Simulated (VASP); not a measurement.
**HBr: single point with LDA**

Crystal: HBr.

```
H Br
1.0
     3.06000   -2.72000    0.00000
     3.06000    2.72000    0.00000
     0.00000    0.00000    5.61400
H Br
2 2
Direct
  0.98902 0.04150 0.18393
  0.05261 0.90173 0.72181
  0.75089 0.24720 0.00302
  0.24858 0.75351 0.49638
```

```
Program                : VASP 6.6.1
Task                   : single point
Functional             : LDA
Potentials or basis    : VASP PAW LDA potentials, release 64 (H, Br)
Cutoff                 : 400 eV
k mesh                 : 5 × 5 × 4
Occupations            : fermi-dirac, width 0.08 eV
Spin                   : no spin polarisation
Dipole correction      : no
Further INCAR settings : ALGO = Normal; EDIFF = 1e-06; NBANDS = 16
```

```json
{"Pressure": "-4.7 GPa", "Largest force": "1.597 eV/Å", "Band gap on the k mesh": "3.56 eV"}
```

Forces on the atoms (eV/Å):
```
H   -0.127  1.062 -0.560
H    0.192 -0.544 -1.203
Br   0.074 -1.436  0.696
Br  -0.139  0.917  1.067
```

Stress tensor (GPa, compression positive):
```
-1.09  0.36  0.22
 0.36 -6.01 -0.06
 0.22 -0.06 -6.87
```

Levels at points of the mesh, in eV from the valence-band top:
```csv
k point,band 4,band 5,band 6,band 7,band 8,band 9,band 10,band 11,band 12,band 13
"(0.00, 0.00, 0.00)",-3.59,-0.62,-0.55,-0.46,0.00,3.56,5.14,6.32,7.76,9.12
"(0.00, 0.00, 0.50)",-3.77,-1.12,-0.91,-0.31,-0.25,5.48,5.70,7.24,7.66,8.68
```

Wall time 37 s on 1 thread of Intel Xeon 8481C, with other jobs on the host, peak memory 0.18 GiB.

Caveat: the stress differs along the axes, from -7 to -1 GPa; forces of over 1 eV/Å act on the atoms, so gaps and moduli don't describe the material at rest. Expect the measured gap to be larger: semilocal functionals such as LDA lack the derivative discontinuity.
